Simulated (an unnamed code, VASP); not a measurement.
**Rh: VASP beside the unnamed code**

```
Rh
1.0
    -1.52180    1.52180    1.52180
     1.52180   -1.52180    1.52180
     1.52180    1.52180   -1.52180
Rh
1
Cartesian
  0.0000 0.0000 0.0000
```

Alike in both runs: task single point; functional r2SCAN; k mesh 20 × 20 × 20; occupations gaussian, width 0.05 eV; no spin polarisation.

|  | VASP | unnamed code |
| --- | --- | --- |
| version | VASP 6.6.1 | unnamed code |
| potentials or method | VASP PAW PBE potentials, release 64 (Rh_sv_GW) | scalar-relativistic, plane waves, PAW |
| plane-wave cutoff (eV) | 680 | 500 |
| valence electrons in the cell | 17 | 17 |

VASP gave:

```
gap on the k mesh at the Fermi level (eV) : none
pressure (GPa)                            : 0.1
```

Task: What did the unnamed code give for the same quantities?

Result: gap on the k mesh at the Fermi level (eV): none; pressure (GPa): 0.0.

VASP's potentials were made for PBE, not for r2SCAN. A gap of «none» marks a metal or a gap that the smearing closes.
